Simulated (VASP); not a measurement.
A run of VASP 6.6.1 is set up as follows.

Contents of POSCAR:

```
PtSe2
1.0
    3.9150828953      0.0000000000      0.0000000000
   -1.9575414477      3.2291059479      0.0000000000
    0.0000000000      0.0000000000      5.2771565025
Pt Se
1 2
Direct
    0.0000000000      0.0000000000      0.0000000000
    0.3370209755      0.6740419509      0.2385846392
    0.6629790245      0.3259580491      0.7614153608
```

Contents of INCAR.step1:

```
SYSTEM = PtSe2
PREC     = Accurate       ! precision mode
ENCUT    = 520            ! plane-wave cutoff, eV
EDIFF    = 1E-5           ! SCF threshold, eV
ISMEAR   = -1             ! smearing method
SIGMA    = 0.02           ! smearing width, eV
LREAL    = .FALSE.        ! projectors in reciprocal space
LASPH    = .TRUE.         ! aspherical terms in the spheres
NELM     = 60             ! most SCF steps
ALGO     = Normal         ! electronic algorithm
ISIF     = 2              ! what is computed and relaxed
LWAVE    = .TRUE.         ! write WAVECAR
LCHARG   = .FALSE.        ! write CHGCAR
GGA      = PE             ! functional
NBANDS   = 18             ! bands
KPAR     = 4
```

File INCAR.step2:

```
SYSTEM = PtSe2
PREC     = Accurate       ! precision mode
ENCUT    = 520            ! plane-wave cutoff, eV
EDIFF    = 1E-7           ! SCF threshold, eV
ISMEAR   = -1             ! smearing method
SIGMA    = 0.02           ! smearing width, eV
LREAL    = .FALSE.        ! projectors in reciprocal space
LASPH    = .TRUE.         ! aspherical terms in the spheres
NELM     = 60             ! most SCF steps
ALGO     = Normal         ! electronic algorithm
ISIF     = 2              ! what is computed and relaxed
LWAVE    = .FALSE.        ! write WAVECAR
LCHARG   = .FALSE.        ! write CHGCAR
GGA      = PE             ! functional
LHFCALC  = .TRUE.         ! exact exchange
HFSCREEN = 0.2079         ! screening, 1/A
PRECFOCK = Normal       
ISTART   = 1            
NBANDS   = 18             ! bands
KPAR     = 4
```

Contents of KPOINTS:

```
regular mesh
0
G
  6 6 4
  0 0 0
```

Potentials or basis: VASP PAW PBE potentials, release 64 (Pt, Se).

Launch:

```console
$ cat potpaw_PBE.64/Pt/POTCAR potpaw_PBE.64/Se/POTCAR > POTCAR
$ cp INCAR.step1 INCAR
$ mpirun -np 4 vasp_std > vasp.out
$ cp INCAR.step2 INCAR
$ mpirun -np 4 vasp_std > vasp.out
```

Estimate the largest force.

0.322 eV/Å.

Estimate the pressure.

-4.6 GPa.

Stress tensor (GPa, compression positive):
```
-9.33  0.00  0.00
 0.00 -3.23  0.62
 0.00  0.62 -1.16
```

Caveat: the cell differs from its parent crystal (uniaxial x strain +5.0%); the stress differs along the axes, from -9 to -1 GPa; the PAW data sets were made with another functional, which shifts forces and pressure a little.

Run time: the HSE06 single point behind this (3 atoms in its input) needed 76 min of wall time on 4 MPI ranks of Intel Xeon Platinum 8259CL (Skylake/Cascade Lake). The host was shared with other jobs, which can slow a run.
